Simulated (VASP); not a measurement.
# Al15N15O (a cell with a defect) in VASP: electric field gradients with PBE

Aim: the electric field gradients of Al15N15O (a cell with a defect) with PBE.

Everything below comes from runs of VASP 6.6.1. Logs are shortened: lines on timing, memory, paths and dates and some standing lists are left out, and cuts for length are marked.

## (1) The cell of the first run

The cell holds a defect, 31 atoms: a = 6.260 Å, b = 6.260 Å, c = 10.035 Å, α = 90.00°, β = 90.00°, γ = 120.00°.

## (2) Electric field gradients, PBE, collinear spin

The input, INCAR:

```
SYSTEM = Al15N15O
PREC = Accurate
ENCUT = 520
EDIFF = 1E-8
ISMEAR = 0
SIGMA = 0.01
LREAL = Auto
LASPH = .True.
NELM = 150
ALGO = Normal
ISIF = 2
LWAVE = .False.
LCHARG = .False.
ISPIN = 2
MAGMOM = 0.03 0 0 0.01 0.01 0 0 0 0 0 0.01 0.02 0 0 0 0.11 0.07 0.04 0.44 0.39 0.03 0.05 0 0.42 0.06 0.05 0 0.05 0.04 0 0.01
LORBIT = 11
NUPDOWN = 3.0
GGA = PE
LEFG = .True.
NELECT = 127.0
NBANDS = 88
```

The input, KPOINTS:

```
Automatic mesh
0
Gamma
  1 1 1
  0.25 0.25 0.25
```

The input, POSCAR:

```
Al15N15O
1.0
    6.2595139128      0.0000000578      0.0000000000
   -3.1297570064      5.4208980350      0.0000000000
    0.0000000000      0.0000000000     10.0348065929
Al O N
15 1 15
Direct
    0.3446446332      0.1925273008      0.2577324221
    0.3367479187      0.1669743209      0.7503926249
    0.1642158293      0.3342141694      0.9972710328
    0.3407324503      0.6565312951      0.2552463625
    0.1688282828      0.8315469881      0.5027783397
    0.3381480132      0.6739171621      0.7483820205
    0.1671760209      0.8349489890      1.0085874038
    0.8276521901      0.1603586703      0.2446277744
    0.6608687846      0.3343446213      0.4971759503
    0.8332065849      0.1673491025      0.7441758956
    0.6691747152      0.3330240491      0.9975762398
    0.8145829989      0.6546110607      0.2536015312
    0.6685767310      0.8258797257      0.5014962131
    0.8374362825      0.6684427237      0.7498301502
    0.6677346435      0.8340594045      0.9963900951
    0.3349376556      0.1496131504      0.4455044234
    0.1558740971      0.3273502607      0.1847759870
    0.3322418701      0.1677604005      0.9400207094
    0.1733846445      0.3373704649      0.7072047371
    0.3519508448      0.7002951421      0.4403586776
    0.1690562232      0.8367071763      0.1976690198
    0.3320617117      0.6707168051      0.9389594275
    0.1707167247      0.8364504297      0.6909844276
    0.7844932322      0.1384969168      0.4306230237
    0.6710812920      0.3273195823      0.1824527943
    0.8315932144      0.1668399655      0.9326633882
    0.6679482056      0.3339609442      0.6871504584
    0.8421825409      0.6697006734      0.4462321855
    0.6687229015      0.8337454247      0.1813482347
    0.8354702523      0.6686732506      0.9382702465
    0.6718918403      0.8329364996      0.6909005133
```

Potentials or basis: VASP PAW PBE potentials, release 64 (Al, O, N).

Launch:

```
> cat potpaw_PBE.64/Al/POTCAR potpaw_PBE.64/O/POTCAR potpaw_PBE.64/N/POTCAR > POTCAR
> mpirun -np 1 vasp_std > vasp.out
```

OUTCAR:

```text
SYSTEM = Al15N15O
   PREC = Accurate
   ENCUT = 520
   EDIFF = 1E-8
   ISMEAR = 0
   LREAL = Auto
   LASPH = .True.
   NELM = 150
   ISIF = 2
   ISPIN = 2
   LORBIT = 11
   NUPDOWN = 3.0
   GGA = PE
   NELECT = 127.0

 ion  position               nearest neighbor table
   1  0.345  0.193  0.258-  16 1.90  17 1.91  25 1.93  21 2.02   4 2.92  12 2.92   9 2.95   8 3.13
                             5 3.14   8 3.14   3 3.15  11 3.15   7 3.16   4 3.34  12 3.34
   2  0.337  0.167  0.750-  19 1.86  23 1.89  18 1.90  27 1.90  11 3.07   5 3.08   3 3.09   9 3.09
                             6 3.09  10 3.11  14 3.12  14 3.14  10 3.15   7 3.15   6 3.17
   3  0.164  0.334  0.997-  17 1.88  18 1.90  22 1.92  26 1.92   8 3.08   2 3.09  11 3.10   6 3.10
                            10 3.11  15 3.12   4 3.12   7 3.13   7 3.14  15 3.14   1 3.15  11 3.16
   4  0.341  0.657  0.255-  20 1.87  17 1.92  29 1.93  21 1.99   1 2.92  12 2.97  13 3.04   8 3.10
                             5 3.12   3 3.12   7 3.13  15 3.15   8 3.16  12 3.29   1 3.34
   5  0.169  0.832  0.503-  16 1.82  20 1.82  28 1.86  23 1.89   6 3.04  14 3.06   2 3.08  13 3.11
                             9 3.11   4 3.12   1 3.14  13 3.15   9 3.15  12 3.15
   6  0.338  0.674  0.748-  19 1.87  23 1.88  31 1.90  22 1.91   5 3.04  13 3.06  15 3.06   2 3.09
                            10 3.09   3 3.10  14 3.12  14 3.14  10 3.17   2 3.17   7 3.17
   7  0.167  0.835  0.009-  21 1.90  22 1.92  18 1.93  30 1.93  12 3.11   4 3.13  15 3.13   3 3.13
                            11 3.13  11 3.13   3 3.14  15 3.14  14 3.15   2 3.15   1 3.16   6 3.17
   8  0.828  0.160  0.245-  25 1.86  17 1.88  24 1.88  29 1.88  15 3.06  11 3.06   3 3.08   4 3.10
                            12 3.13   1 3.13   9 3.14  12 3.14   1 3.14  13 3.15   4 3.16
   9  0.661  0.334  0.497-  16 1.85  24 1.87  28 1.89  27 1.91   1 2.95  12 3.00  13 3.05  10 3.09
[... 15 lines left out ...]
  18  0.332  0.168  0.940-   3 1.90   2 1.90  11 1.92   7 1.93
  19  0.173  0.337  0.707-   2 1.86   6 1.87  10 1.88
  20  0.352  0.700  0.440-   5 1.82  13 1.83   4 1.87
  21  0.169  0.837  0.198-   7 1.90   4 1.99  12 2.00   1 2.02
  22  0.332  0.671  0.939-  15 1.91   6 1.91   3 1.92   7 1.92
  23  0.171  0.836  0.691-   6 1.88   2 1.89   5 1.89  14 1.90
  24  0.784  0.138  0.431-  13 1.86   9 1.87   8 1.88
  25  0.671  0.327  0.182-  11 1.86   8 1.86  12 1.92   1 1.93
  26  0.832  0.167  0.933-  10 1.89  11 1.90  15 1.91   3 1.92
  27  0.668  0.334  0.687-  10 1.89   2 1.90   9 1.91  14 1.92
  28  0.842  0.670  0.446-   5 1.86  13 1.87   9 1.89  12 1.94
  29  0.669  0.834  0.181-  15 1.86   8 1.88  12 1.91   4 1.93
  30  0.835  0.669  0.938-  14 1.89  15 1.90  11 1.91   7 1.93
  31  0.672  0.833  0.691-  14 1.88  10 1.89   6 1.90  13 1.90

  LATTYP: Found a hexagonal cell.
 ALAT       =     6.2595139128
 C/A-ratio  =     1.6031287306

  Lattice vectors:

 A1 = (   6.2595139128,   0.0000000578,   0.0000000000)
 A2 = (  -3.1297570064,   5.4208980350,   0.0000000000)
 A3 = (   0.0000000000,   0.0000000000,  10.0348065929)

Analysis of symmetry for initial positions (statically):
=====================================================================
 Subroutine PRICEL returns:
 Original cell was already a primitive cell.

 Routine SETGRP: Setting up the symmetry group for a
 hexagonal supercell.

 Subroutine GETGRP returns: Found  1 space group operations
 (whereof  1 operations were pure point group operations)
 out of a pool of 24 trial point group operations.

The static configuration has the point symmetry C_1 .

Analysis of symmetry for dynamics (positions and initial velocities):
=====================================================================
 Subroutine PRICEL returns:
 Original cell was already a primitive cell.

 Routine SETGRP: Setting up the symmetry group for a
 hexagonal supercell.

 Subroutine GETGRP returns: Found  1 space group operations
 (whereof  1 operations were pure point group operations)
 out of a pool of 24 trial point group operations.

The dynamic configuration has the point symmetry C_1 .

Analysis of structural, dynamic, and magnetic symmetry:
=====================================================================
 Subroutine PRICEL returns:
 Original cell was already a primitive cell.

 Routine SETGRP: Setting up the symmetry group for a
 hexagonal supercell.

 Subroutine GETGRP returns: Found  1 space group operations
 (whereof  1 operations were pure point group operations)
 out of a pool of 24 trial point group operations.

The overall configuration has the point symmetry C_1 .

 Subroutine INISYM returns: Found  1 space group operations
 (whereof  1 operations are pure point group operations),
 and found     1 'primitive' translations

[... 176 lines left out ...]
  ext. energy  EPLUGINS =         0.00000000
  ---------------------------------------------------
  free energy    TOTEN  =      -218.96809702 eV

  energy without entropy =     -218.96809702  energy(sigma->0) =     -218.96809702

 E-fermi :   5.6311     XC(G=0): -10.6612

 val. band max:        9.9408887344   @ k =  -0.2500  -0.2500   0.2500
 cond. band min:       5.7223366312   @ k =  -0.2500  -0.2500   0.2500
 fundamental gap:     -4.2185521032
 Fermi energy:         9.9920165034

 spin component 1

 k-point     1 :       0.2500    0.2500    0.2500
  band No.  band energies     occupation
      1     -12.4663      1.00000
      2      -9.2510      1.00000
      3      -8.7833      1.00000
      4      -8.6647      1.00000
      5      -8.5411      1.00000
      6      -8.2154      1.00000
[... 457 lines left out ...]
     74      12.3690      0.00000
     75      12.4223      0.00000
 Fermi energy:         5.6310597378

 spin component 2

 k-point     1 :       0.2500    0.2500    0.2500
  band No.  band energies     occupation
      1     -12.3250      1.00000
      2      -9.1643      1.00000
      3      -8.6777      1.00000
      4      -8.5506      1.00000
      5      -8.4308      1.00000
      6      -8.0738      1.00000
[... 457 lines left out ...]
     74      12.5151      0.00000
     75      12.5234      0.00000
 [bands above 75 left out]

------------------------ aborting loop because EDIFF is reached ----------------------------------------

  FORCE on cell =-STRESS in cart. coord.  units (eV):
  Direction    XX          YY          ZZ          XY          YZ          ZX
  --------------------------------------------------------------------------------------
  -------------------------------------------------------------------------------------
  Total       11.2538694      7.4141985     20.4637789     -2.1436272      0.9756351      0.3994603
  in kB       52.9531253     34.8862216     96.2887529    -10.0864651      4.5906813      1.8795910
  external PRESSURE =      61.3760333 kB  Pullay stress =       0.0000000 kB

 VOLUME and BASIS-vectors are now :
 -----------------------------------------------------------------------------
  energy-cutoff  :      520.00
  volume of cell :      340.50
      direct lattice vectors                 reciprocal lattice vectors
     6.259513913  0.000000058  0.000000000     0.159756813  0.092235641  0.000000000
    -3.129757006  5.420898035  0.000000000    -0.000000002  0.184471279  0.000000000
     0.000000000  0.000000000 10.034806593     0.000000000  0.000000000  0.099653141

 POSITION                                       TOTAL-FORCE (eV/Angst)
 -----------------------------------------------------------------------------------
      1.55474      1.04367      2.58630         0.031014     -0.051640      0.069847
      1.58529      0.90515      7.53004         0.187874     -0.112813     -0.000261
     -0.01810      1.81174     10.00742        -0.072525      0.000588      0.066658
      0.07804      3.55899      2.56135         0.043391     -0.114038     -0.123050
     -1.54576      4.50773      5.04528        -0.213423      0.194021     -0.002769
      0.00745      3.65324      7.50987         0.084978     -0.012211      0.049214
[... 23 lines left out ...]
      3.13685      3.62481      9.41536         0.157980     -0.128257     -0.035867
      1.59883      4.51526      6.93305        -0.186045      0.091226     -0.058974
 -----------------------------------------------------------------------------------
    total drift:                               -0.011157      0.011097      0.005765

  FREE ENERGIE OF THE ION-ELECTRON SYSTEM (eV)
  ---------------------------------------------------
  free  energy   TOTEN  =      -218.9680970189 eV

  energy  without entropy=     -218.9680970189  energy(sigma->0) =     -218.96809702

 Electric field gradients (V/A^2)
---------------------------------------------------------------------
 ion       V_xx      V_yy      V_zz      V_xy      V_xz      V_yz
---------------------------------------------------------------------
   1      -7.998    -2.672    10.670     0.946    -4.333    -2.579
   2      -2.660    -1.445     4.105     5.098     2.304    -0.886
   3       0.995     2.559    -3.555     0.823     1.528     0.855
   4       7.408     2.409    -9.817    -1.232     2.017    -7.152
   5     -19.739    13.036     6.702    -1.658     6.963    -6.919
   6      -1.983    -5.951     7.934     2.590    -0.085     2.880
[... 23 lines left out ...]
  30       4.403     5.374    -9.777     1.006     3.532     2.069
  31       5.789     4.946   -10.736    -0.378    -2.415    -1.860
---------------------------------------------------------------------

 Electric field gradients after diagonalization (V/A^2)
 (convention: |V_zz| > |V_xx| > |V_yy|)
----------------------------------------------------------------------
 ion       V_xx      V_yy      V_zz     asymmetry (V_yy - V_xx)/ V_zz
----------------------------------------------------------------------
   1      -8.977    -3.150    12.127       0.481
   2       4.948     2.697    -7.644       0.295
   3       3.217     0.855    -4.072       0.580
   4       8.752     4.445   -13.197       0.326
   5      18.209     3.251   -21.460       0.697
   6      -7.675    -0.851     8.526       0.800
[... 23 lines left out ...]
  30       6.857     3.949   -10.806       0.269
  31       6.147     5.155   -11.302       0.088
----------------------------------------------------------------------

           NMR quadrupolar parameters

 Cq : quadrupolar parameter    Cq=e*Q*V_zz/h
 eta: asymmetry parameters     (V_yy - V_xx)/ V_zz
 Q  : nuclear electric quadrupole moment in mb (millibarn)
----------------------------------------------------------------------
 ion       Cq(MHz)       eta       Q (mb)
----------------------------------------------------------------------
   1       0.029       0.481       1.000
   2      -0.018       0.295       1.000
   3      -0.010       0.580       1.000
   4      -0.032       0.326       1.000
   5      -0.052       0.697       1.000
   6       0.021       0.800       1.000
[... 23 lines left out ...]
  30      -0.026       0.269       1.000
  31      -0.027       0.088       1.000
----------------------------------------------------------------------

 total charge

# of ion       s       p       d       tot
------------------------------------------
    1        0.362   0.398   0.000   0.760
    2        0.380   0.446   0.000   0.826
    3        0.375   0.433   0.000   0.808
    4        0.367   0.420   0.000   0.787
    5        0.379   0.463   0.000   0.841
    6        0.379   0.444   0.000   0.823
[... 23 lines left out ...]
   30        1.230   2.614   0.000   3.845
   31        1.231   2.632   0.000   3.863
--------------------------------------------------
tot         25.769  48.980   0.000  74.749

 magnetization (x)

# of ion       s       p       d       tot
------------------------------------------
    1        0.014   0.028   0.000   0.042
    2       -0.002  -0.002   0.000  -0.004
    3        0.003   0.003   0.000   0.006
    4        0.001   0.012   0.000   0.013
    5        0.003   0.014   0.000   0.016
    6       -0.002  -0.002   0.000  -0.004
[... 23 lines left out ...]
   30        0.000   0.001   0.000   0.001
   31       -0.000   0.003   0.000   0.003
--------------------------------------------------
tot          0.116   1.544   0.000   1.660
```

Run time: 7.2 min. Hardware: 1 thread of Intel Xeon 6975P-C (Granite Rapids), shared host; peak memory 0.7 GiB.

What came out:

| Property | Result |
| --- | --- |
| Free energy | -218.9681 eV |
| Largest force | 0.329 eV/Å |
| Net moment | 3.00 μB per cell |
| Site moments | Al +0.04, -0.00, +0.01, +0.02, +0.00, -0.01 (each value once); O +0.08; N +0.05, +0.04, +0.40, +0.39, +0.01, +0.00, +0.38, +0.06 (each value once) μB |
| Largest electric field gradient by atom | Al +12.1, -7.6, -4.1, -13.2, -21.5, +8.5, -13.8, +6.7, +16.8, +7.0, -9.3, +4.4, -15.3, +4.1, -8.4; O -36.4; N -3.9, -8.7, +66.6, +61.0, -8.5, -8.0, -11.5, +62.1, +6.2, -7.1, -8.9, +7.5, -6.5, -10.8, -11.3 V/Å² |
| Valence electrons inside the program's atomic spheres | Al 0.76, 0.83, 0.81, 0.79, 0.84, 0.82, 0.80, 0.78, 0.85 (each value once); O 5.12; N 3.85, 3.84, 3.75, 3.78, 3.77, 3.87, 3.76, 3.86 (each value once) |

Forces on the atoms (eV/Å):
```
Al   0.031 -0.052  0.070
Al   0.188 -0.113  0.000
Al  -0.073  0.001  0.067
Al   0.043 -0.114 -0.123
Al  -0.213  0.194 -0.003
Al   0.085 -0.012  0.049
Al  -0.121  0.086  0.035
Al   0.172 -0.058  0.028
Al  -0.141 -0.001 -0.103
Al   0.098 -0.035 -0.026
Al  -0.165  0.086  0.003
Al   0.100 -0.007  0.048
Al   0.152  0.021  0.145
Al   0.144 -0.098  0.016
Al  -0.046  0.050  0.015
O    0.100 -0.115 -0.010
N   -0.090  0.073  0.019
N    0.206 -0.080 -0.083
N   -0.287  0.023 -0.044
N   -0.023 -0.197  0.098
N   -0.178  0.015 -0.049
N    0.123 -0.077 -0.027
N   -0.092  0.066  0.059
N    0.161  0.273  0.090
N   -0.065  0.054 -0.214
N    0.131 -0.049  0.036
N   -0.172  0.078  0.051
N    0.010 -0.068 -0.117
N   -0.054  0.093  0.065
N    0.158 -0.128 -0.036
N   -0.186  0.091 -0.059
```

Electric field gradients, principal values (V/Å²):
```
 atom    least   middle  greatest (by size)
 1 Al   -3.150   -8.977              12.127
 2 Al    2.697    4.948              -7.644
 3 Al    0.855    3.217              -4.072
 4 Al    4.445    8.752             -13.197
 5 Al    3.251   18.209             -21.460
 6 Al   -0.851   -7.675               8.526
 7 Al    5.792    8.023             -13.815
 8 Al   -0.895   -5.847               6.742
 9 Al   -0.452  -16.320              16.772
10 Al   -1.539   -5.510               7.049
11 Al    2.440    6.900              -9.340
12 Al   -0.911   -3.538               4.448
13 Al    5.318    9.973             -15.291
14 Al   -0.800   -3.262               4.062
15 Al    2.040    6.395              -8.434
 16 O   14.058   22.299             -36.357
 17 N    0.114    3.799              -3.912
 18 N    3.347    5.373              -8.720
 19 N  -32.544  -34.074              66.618
 20 N  -28.150  -32.836              60.986
 21 N    2.127    6.416              -8.543
 22 N    2.702    5.337              -8.039
 23 N    3.859    7.618             -11.476
 24 N  -27.935  -34.195              62.129
 25 N   -1.425   -4.811               6.236
 26 N    1.667    5.447              -7.114
 27 N    2.739    6.121              -8.860
 28 N   -1.562   -5.900               7.461
 29 N    1.329    5.140              -6.468
 30 N    3.949    6.857             -10.806
 31 N    5.155    6.147             -11.302
```

Caveat: the k points lie up to 0.58 Å⁻¹ apart; the cell carries a net charge on a neutralising background, which shifts energy and pressure; the cell is charged against a uniform background, so pressure and absolute levels hang on convention; the moment is held away from its start; without QUAD_EFG the Cq values of the log hold for a quadrupole moment of 1 mb, not for the nuclei; the total moment is fixed, so each spin has its own Fermi level and the state may be an excited one.
